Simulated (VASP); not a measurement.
BiS: single point with PBE

BiS:

```xyz
2
Lattice="3.4286 0.0000 0.0000 0.0000 3.4286 0.0000 0.0000 0.0000 3.4286" Properties=species:S:1:pos:R:3 pbc="T T T"
Bi    0.0000    0.0000    0.0000
S     1.7143    1.7143    1.7143
```

```json
{
  "Program": "VASP 6.6.1",
  "Task": "single point",
  "Functional": "PBE",
  "Potentials or basis": "VASP PAW PBE potentials, release 64 (Bi_d, S)",
  "Cutoff": "500 eV",
  "k mesh": "10 × 10 × 10",
  "Occupations": "gaussian, width 0.05 eV",
  "Spin": "no spin polarisation"
}
```

```yaml
Pressure: 12.4 GPa
Band_gap_on_the_k_mesh: zero (an odd number of electrons rules out a gap without spin polarisation)
```

Levels at points of the mesh, in eV from the Fermi level:
```tsv
k point	band 8	band 9	band 10	band 11	band 12	band 13
(0.00, 0.00, 0.00)	-3.74	-3.74	-3.74	3.35	3.35	5.29
(0.50, 0.00, 0.00)	-2.09	-2.09	-1.78	-1.71	1.63	1.63
(0.50, 0.50, 0.00)	-7.40	-7.40	-1.80	2.73	2.73	3.94
(0.50, 0.50, 0.50)	-4.63	-4.63	-4.63	-3.42	-3.42	-3.42
```

Wall time 35 s on 1 thread of Intel(R) Xeon(R) Processor (Emerald Rapids), with other jobs on the host, peak memory 0.18 GiB.

Caveat: the cell stands under pressure; spin-orbit coupling is left out, which moves the levels of the heavy elements; an odd number of electrons without spin polarisation forces a metal; a magnetic or distorted state may lie lower.
